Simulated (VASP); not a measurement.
# PdSeO in VASP: single point with HSE06

Aim: the single point of PdSeO with HSE06.

Everything below comes from runs of VASP 6.6.1. Logs are shortened: lines on timing, memory, paths and dates and some standing lists are left out, and cuts for length are marked.

## (1) The cell of the first run

The cell holds a slab with vacuum, 3 atoms: a = 3.379 Å, b = 3.379 Å, c = 29.353 Å, α = 90.00°, β = 90.00°, γ = 120.00°.

## (2) Single point, HSE06

File POSCAR:

```
PdSeO
1.0
    3.3791011829      0.0000000000      0.0000000000
   -1.6895505914      2.9263874663      0.0000000000
    0.0000000000      0.0000000000     29.3526821848
Pd O Se
1 1 1
Direct
    0.0000000000      0.0000000000      0.3116441162
    0.3333333333      0.6666666667      0.3434221421
    0.6666666667      0.3333333333      0.2647815372
```

File INCAR.step1:

```
SYSTEM = PdSeO
PREC = Accurate ; ENCUT = 520
EDIFF = 1E-5 ; ISMEAR = 0
SIGMA = 0.01 ; LREAL = .False.
LASPH = .True. ; NELM = 60
ALGO = Normal ; ISIF = 2
LWAVE = .True. ; LCHARG = .False.
LDIPOL = .True. ; IDIPOL = 3
DIPOL = 0.5 0.5 0.307 ; GGA = PE
NBANDS = 18
```

File INCAR.step2:

```
SYSTEM = PdSeO
PREC = Accurate ; ENCUT = 520
EDIFF = 1E-6 ; ISMEAR = 0
SIGMA = 0.01 ; LREAL = .False.
LASPH = .True. ; NELM = 60
ALGO = Normal ; ISIF = 2
LWAVE = .False. ; LCHARG = .False.
LDIPOL = .True. ; IDIPOL = 3
DIPOL = 0.5 0.5 0.307 ; GGA = PE
LHFCALC = .True. ; HFSCREEN = 0.2079
PRECFOCK = Normal ; ISTART = 1
NBANDS = 18
```

File KPOINTS:

```
Automatic mesh
0
Gamma
  6 6 1
  0 0 0
```

Potentials or basis: VASP PAW PBE potentials, release 64 (Pd, O, Se).

Run with:

```console
$ cat potpaw_PBE.64/Pd/POTCAR potpaw_PBE.64/O/POTCAR potpaw_PBE.64/Se/POTCAR > POTCAR
$ cp INCAR.step1 INCAR
$ mpirun -np 1 vasp_std > vasp.out
$ cp INCAR.step2 INCAR
$ mpirun -np 1 vasp_std > vasp.out
```

OUTCAR:

```text
SYSTEM = PdSeO
   PREC = Accurate
   ENCUT = 520
   EDIFF = 1E-6
   ISMEAR = 0
   LREAL = .False.
   LASPH = .True.
   NELM = 60
   ISIF = 2
   GGA = PE
   LHFCALC = .True.
   HFSCREEN = 0.2079
   PRECFOCK = Normal
   ISTART = 1

 ion  position               nearest neighbor table
   1  0.000  0.000  0.312-   2 2.16   2 2.16   2 2.16   3 2.39   3 2.39   3 2.39
   2  0.333  0.667  0.343-   1 2.16   1 2.16   1 2.16
   3  0.667  0.333  0.265-   1 2.39   1 2.39   1 2.39

  LATTYP: Found a hexagonal cell.
 ALAT       =     3.3791011829
 C/A-ratio  =     8.6865354412

  Lattice vectors:

 A1 = (   3.3791011829,   0.0000000000,   0.0000000000)
 A2 = (  -1.6895505914,   2.9263874663,   0.0000000000)
 A3 = (   0.0000000000,   0.0000000000,  29.3526821848)

Analysis of symmetry for initial positions (statically):
=====================================================================
 Subroutine PRICEL returns:
 Original cell was already a primitive cell.

 Routine SETGRP: Setting up the symmetry group for a
 hexagonal supercell.

 Subroutine GETGRP returns: Found  6 space group operations
 (whereof  6 operations were pure point group operations)
 out of a pool of 24 trial point group operations.

The static configuration has the point symmetry C_3v.

Analysis of symmetry for dynamics (positions and initial velocities):
=====================================================================
 Subroutine PRICEL returns:
 Original cell was already a primitive cell.

 Routine SETGRP: Setting up the symmetry group for a
 hexagonal supercell.

 Subroutine GETGRP returns: Found  6 space group operations
 (whereof  6 operations were pure point group operations)
 out of a pool of 24 trial point group operations.

The dynamic configuration has the point symmetry C_3v.

 Subroutine INISYM returns: Found  6 space group operations
 (whereof  6 operations are pure point group operations),
 and found     1 'primitive' translations

----------------------------------------------------------------------------------------

                                     Primitive cell

  volume of cell :     290.2557

  direct lattice vectors                    reciprocal lattice vectors
     3.379101183  0.000000000  0.000000000     0.295936684  0.170859124  0.000000000
    -1.689550591  2.926387466  0.000000000     0.000000000  0.341718249  0.000000000
[... 83 lines left out ...]
   EFERMI =   0.00;   METHOD = LEGACY
   ISMEAR =     0;   SIGMA  =   0.01  broadening in eV -4-tet -1-fermi 0-gaus
   EFERMI_NEDOS =   21; number of points for ismear=-14 and -15
   IALGO  =     38    algorithm
   IMIX   =      1    mixing-type and parameters
     AMIX     =   0.40;   BMIX     =  1.00
     AMIX_MAG =   1.60;   BMIX_MAG =  1.00
  volume/ion in A,a.u.               =      96.75       652.91
  Fermi-wavevector in a.u.,A,eV,Ry     =   0.692823  1.309245  6.530842  0.480003
  Thomas-Fermi vector in A             =   1.774863
   LORBIT       =      0    0 simple, 1 ext, 2 COOP (PROOUT), +10 PAW based schemes
   GGA     = PE    functional components
   LHFCALC =     T    Hartree Fock is set to
   PRECFOCK=normal    Normal, Fast or Accurate (Low or Medium for compatibility)
   ENCUT4O =  -1.0   cutoff for four orbital integrals eV
   NKREDX  =     1    reduce k-point grid by
   NKREDY  =     1    reduce k-point grid by
   NKREDZ  =     1    reduce k-point grid by
   AEXX    =    0.2500 exact exchange contribution
   HFSCREEN=    0.2079 screening length (either q_TF or 0.3 A-1)
   HFSCREENC=   0.2079 screening length for correlation (either q_TF or 0.3 A-1)
   ENCUTFOCK=  -1.0 apply spherical cutoff to Coloumb kernel
   IVDW    =     0    specifies the selected vdW correction
   LEPSILON=     F    determine dielectric tensor
   LRPA    =     F    only Hartree local field effects (RPA)
 non-spin polarized calculation
 Gauss-broadening in eV      SIGMA  =   0.01
  energy-cutoff  :      520.00
  volume of cell :      290.26
 maximum number of plane-waves:      7844
 NGX is ok and might be reduce to    28
  NGX = 20; NGY = 20; NGZ =168

 number of electron      22.0000001 magnetization

 dipolmoment           0.000000      0.000000      0.150577 electrons x Angstroem

 Free energy of the ion-electron system (eV)
  ---------------------------------------------------
  ext. energy  EPLUGINS =         0.00000000
  ---------------------------------------------------
  free energy    TOTEN  =       -17.54191593 eV

  energy without entropy =      -17.54191593  energy(sigma->0) =      -17.54191593

 E-fermi :  -5.3760     XC(G=0):  -1.8841

 val. band max:       -5.4913778407   @ k =   0.1667   0.1667   0.0000
 cond. band min:      -4.2477180357   @ k =   0.3333   0.3333   0.0000
 fundamental gap:      1.2436598050
 Fermi energy:        -5.3759598284

 k-point     1 :       0.0000    0.0000    0.0000
  band No.  band energies     occupation
      1     -23.9963      2.00000
      2     -20.4466      2.00000
      3     -11.2888      2.00000
      4     -11.2208      2.00000
      5     -11.2208      2.00000
      6      -9.1273      2.00000
[... 124 lines left out ...]
      5     -10.3401      2.00000
      6      -9.6368      2.00000
[... 10 lines left out ...]
     17       5.8779      0.00000
     18       5.9440      0.00000

------------------------ aborting loop because EDIFF is reached ----------------------------------------

 vacuum level on the upper side and lower side of the slab       (xc-potential included)         1.351        -1.504

  FORCE on cell =-STRESS in cart. coord.  units (eV):
  Direction    XX          YY          ZZ          XY          YZ          ZX
  --------------------------------------------------------------------------------------
  -------------------------------------------------------------------------------------
  Total       -1.0216316     -1.0216316     -0.7474808     -0.0000000      0.0000000      0.0000000
  in kB       -5.6392853     -5.6392853     -4.1260057     -0.0000000      0.0000000      0.0000000
  external PRESSURE =      -5.1348588 kB  Pullay stress =       0.0000000 kB

 VOLUME and BASIS-vectors are now :
 -----------------------------------------------------------------------------
  energy-cutoff  :      520.00
  volume of cell :      290.26
      direct lattice vectors                 reciprocal lattice vectors
     3.379101183  0.000000000  0.000000000     0.295936684  0.170859124  0.000000000
    -1.689550591  2.926387466  0.000000000     0.000000000  0.341718249  0.000000000
     0.000000000  0.000000000 29.352682185     0.000000000  0.000000000  0.034068437

 POSITION                                       TOTAL-FORCE (eV/Angst)
 -----------------------------------------------------------------------------------
      0.00000      0.00000      9.14759        -0.000000     -0.000000      0.120166
     -0.00000      1.95092     10.08036         0.000000      0.000000     -0.378003
      1.68955      0.97546      7.77205         0.000000      0.000000      0.257837
 -----------------------------------------------------------------------------------
    total drift:                               -0.000001      0.000000      0.002845

  FREE ENERGIE OF THE ION-ELECTRON SYSTEM (eV)
  ---------------------------------------------------
  free  energy   TOTEN  =       -17.5419159274 eV

  energy  without entropy=      -17.5419159274  energy(sigma->0) =      -17.54191593

 vacuum level on the upper side and lower side of the slab         3.210         0.297
```

Run time: 31 min. Hardware: 1 thread of AMD EPYC 7R13 (Zen 3), shared host; peak memory 0.57 GiB.

Results:

| Property | Result |
| --- | --- |
| Free energy | -17.5419 eV |
| Largest force | 0.378 eV/Å |
| Band gap on the k mesh | 1.24 eV (least direct gap 2.19 eV) |

Forces on the atoms (eV/Å):
```
Pd   0.000  0.000  0.120
O    0.000  0.000 -0.378
Se   0.000  0.000  0.258
```

Levels at points of the mesh, in eV from the valence-band top:
```tsv
k point	band 7	band 8	band 9	band 10	band 11	band 12	band 13	band 14	band 15	band 16
(0.00, 0.00, 0.00)	-3.64	-1.99	-0.42	-0.13	-0.13	3.74	3.74	5.21	5.90	6.68
(0.50, 0.00, 0.00)	-3.21	-3.11	-2.36	-1.75	-0.94	2.67	3.28	7.31	8.16	9.58
```

Caveat: the PAW data sets were made with another functional, which shifts forces and pressure a little.
